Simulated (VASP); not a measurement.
Be:

```
CELL_PARAMETERS angstrom
0.04500 3.17144 3.08467
3.25577 -0.01093 3.14060
3.26184 3.23344 -0.01700
ATOMIC_POSITIONS crystal
Be 0.02596 0.95457 0.03041
Be 0.99024 0.98309 0.51486
Be 0.97290 0.44871 0.02547
Be 0.05214 0.48510 0.42453
Be 0.46730 0.03466 0.94166
Be 0.52761 0.00567 0.52395
Be 0.52393 0.55659 0.96833
Be 0.43992 0.53161 0.57079
```

* Program: VASP 6.6.1
* Task: relaxation of cell and atoms
* Functional: PBEsol
* Potentials or basis: VASP PAW PBE potentials, release 64 (Be)
* Cutoff: 600 eV
* k mesh: 6 × 6 × 6
* Occupations: gaussian, width 0.1 eV
* Spin: no spin polarisation

At the start: pressure 7.3 GPa; volume 8.10 Å³/atom.

Task: How do energy, volume and symmetry change on relaxing?

Result: Over 12 steps the energy falls by 316.0 meV/atom and the volume is 7.83 Å³/atom (-3.3 %); space group P1 (No. 1, to 0.1 Å) before, Fm-3m (No. 225, to 0.1 Å).

Step by step:
| step | energy change (eV) | largest force (eV/Å) | pressure (GPa) | volume (Å³) |
| --- | --- | --- | --- | --- |
| 1 | 0.0000 | 3.7156 | 7.32 | 64.79 |
| 2 | -1.6582 | 1.5198 | -6.47 | 68.29 |
| 3 | -1.8540 | 1.0261 | -10.36 | 70.19 |
| 4 | -2.3201 | 0.6167 | -3.46 | 64.82 |
| 5 | -2.3806 | 0.8130 | 0.82 | 62.49 |
| 6 | -2.4914 | 0.3517 | 0.86 | 62.29 |
| 7 | -2.5121 | 0.2748 | 1.09 | 62.14 |
| 8 | -2.5255 | 0.1027 | -0.21 | 62.77 |
| 9 | -2.5263 | 0.0534 | -0.61 | 62.98 |
| 10 | -2.5276 | 0.0210 | 0.02 | 62.65 |
| 11 | -2.5276 | 0.0211 | 0.05 | 62.64 |
| 12 | -2.5277 | 0.0059 | 0.02 | 62.66 |

Final structure:
```cif
data_structure
_symmetry_space_group_name_H-M 'P 1'
_symmetry_Int_Tables_number 1
_cell_length_a 4.4585
_cell_length_b 4.4581
_cell_length_c 4.4581
_cell_angle_alpha 60.002
_cell_angle_beta 59.997
_cell_angle_gamma 59.999
_cell_volume 62.66
loop_
_atom_site_label
_atom_site_type_symbol
_atom_site_fract_x
_atom_site_fract_y
_atom_site_fract_z
_atom_site_occupancy
Be1 Be 0.99992 0.00005 0.99999 1
Be2 Be 0.00001 0.99985 0.50010 1
Be3 Be 0.00008 0.49980 0.00013 1
Be4 Be 0.99998 0.50003 0.49989 1
Be5 Be 0.50005 0.99998 0.00002 1
Be6 Be 0.49992 0.00016 0.49988 1
Be7 Be 0.50004 0.50016 0.99989 1
Be8 Be 0.50001 0.49998 0.50011 1
```

Caveat: the PAW data sets were made with another functional, which shifts forces and pressure a little.

The PBEsol cell relaxation behind this (8 atoms in its input) took 19 min of wall time on one MPI rank of Intel Xeon 8259CL. Launch command: `mpirun -np 1 vasp_std > vasp.out`. The host was shared, so the time is rough.
